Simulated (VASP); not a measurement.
Wanted: the native input for a VASP 6.6.1 run.

| Quantity | Value |
| --- | --- |
| Task | single point |
| Functional | PBE |
| Dispersion | D3(BJ) |
| Potentials or basis | VASP PAW PBE potentials, release 64 (O, H, Ca_sv, Cl) |
| Cutoff | 520 eV |
| k mesh | 1 × 1 × 1 |
| Occupations | fermi-dirac, width 0.05 eV |
| Spin | no spin polarisation |
| Dipole correction | no |
| Further INCAR settings | ALGO = Normal; EDIFF = 1e-06; NBANDS = 41 |

The structure of CaH8Cl2O4 lies in POSCAR:

```
CaH8Cl2O4
1.0
    6.2299620000      0.0000000000      0.0000000000
    0.0000000000      6.2299620000      0.0000000000
    0.0000000000      0.0000000000      6.2299620000
O H Ca Cl
4 8 1 2
Direct
    0.5034220112      0.8052697593      0.2530513027
    0.8163934226      0.0434192054      0.6943220520
    0.0545107659      0.4793448178      0.3738706592
    0.6070342002      0.6280134614      0.6541131391
    0.6417053587      0.8636007732      0.2245920601
    0.4122978599      0.9115464910      0.1787972382
    0.9219638900      0.0272072286      0.8144672472
    0.7067458838      0.1208996138      0.7754621938
   -0.0239006273      0.3453311593      0.3324739380
    0.0189407255      0.5989763661      0.2734206083
    0.6831020799      0.7668746615      0.6651404936
    0.6370825376      0.5456855114      0.7851733285
    0.4146734763      0.4771136646      0.3660375457
   -0.0250081782      0.8922365819      1.1210341251
    0.4322337761      0.2873051232      0.9875180619
```

One way to write it, as run:

INCAR

```
PREC = Accurate ; ENCUT = 520
EDIFF = 1E-6 ; ISMEAR = -1
SIGMA = 0.05 ; LREAL = False
LASPH = True ; NELM = 120
ALGO = Normal ; ISIF = 2
LWAVE = False ; LCHARG = False
GGA = PE ; IVDW = 12
NBANDS = 41 ; GGA_COMPAT = False
```

KPOINTS

```
Automatic mesh
0
Gamma
  1 1 1
```

Potentials or basis: VASP PAW PBE potentials, release 64 (O, H, Ca_sv, Cl).

Command:

```console
$ cat potpaw_PBE.64/O/POTCAR potpaw_PBE.64/H/POTCAR potpaw_PBE.64/Ca_sv/POTCAR potpaw_PBE.64/Cl/POTCAR > POTCAR
$ mpirun -np 1 vasp_gam > vasp.out
```

Results of the run:

| Quantity | Value |
| --- | --- |
| Pressure | -0.2 GPa |
| Largest force | 2.117 eV/Å |
| Dispersion energy per atom | -0.055 eV |

Caveat: the k points lie up to 1.01 Å⁻¹ apart, too coarse for converged energies, forces and pressures.

Wall time 21 s on 1 thread of Intel(R) Xeon(R) Platinum 8259CL CPU @ 2.50GHz (Skylake/Cascade Lake), on a shared host, peak memory 0.31 GiB.
